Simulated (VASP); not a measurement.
Wanted: the native input for a VASP 6.6.1 run.

- Task: single point
- Functional: LDA
- Potentials or basis: VASP PAW LDA potentials, release 64 (Si)
- Cutoff: 520 eV
- k mesh: 12 × 12 × 6
- Occupations: gaussian, width 0.03 eV
- Spin: no spin polarisation
- Dipole correction: no
- Further INCAR settings: ALGO = Normal; EDIFF = 1e-06; NBANDS = 16

The structure of Si lies in POSCAR:

```
Si
1.0
    3.7522730523      0.0000000000      0.0000000000
   -1.8761365262      3.2495637852      0.0000000000
    0.0000000000      0.0000000000      6.4554105591
Si
4
Direct
    0.3333333333      0.6666666667      0.0582655800
    0.6666666667      0.3333333333      0.5582655800
    0.3333333333      0.6666666667      0.4417344200
    0.6666666667      0.3333333333      0.9417344200
```

This isn't the form of Si at room conditions, which is diamond.

This cell differs from its parent crystal: atoms shifted along a free coordinate, c/a of the conventional cell at fixed volume 1.7204.

The input as run:

INCAR

```
SYSTEM = Si
PREC     = Accurate       ! precision mode
ENCUT    = 520            ! plane-wave cutoff, eV
EDIFF    = 1E-6           ! SCF threshold, eV
ISMEAR   = 0              ! smearing method
SIGMA    = 0.03           ! smearing width, eV
LREAL    = .False.        ! projectors in reciprocal space
LASPH    = .True.         ! aspherical terms in the spheres
NELM     = 60             ! most SCF steps
ALGO     = Normal         ! electronic algorithm
ISIF     = 2              ! what is computed and relaxed
LWAVE    = .False.        ! write WAVECAR
LCHARG   = .False.        ! write CHGCAR
GGA      = CA             ! functional
NBANDS   = 16             ! bands
```

KPOINTS

```
Automatic mesh
0
Gamma
  12 12 6
  0 0 0
```

Potentials or basis: VASP PAW LDA potentials, release 64 (Si).

The run is started by

```sh
$ cat potpaw_LDA.64/Si/POTCAR > POTCAR
$ mpirun -np 1 vasp_std > vasp.out
```

Results of the run:

- Pressure: 0.9 GPa
- Largest force: 1.043 eV/Å
- Band gap on the k mesh: 0.47 eV (least direct gap 1.47 eV)

Caveat: the stress differs along the axes, from -7 to 5 GPa; forces of over 1 eV/Å act on the atoms, so gaps and moduli don't describe the material at rest.

It took 38 s on 1 thread of AMD EPYC 9R45 96-Core Processor (Zen 5), with other jobs on the host, peak memory 0.16 GiB.
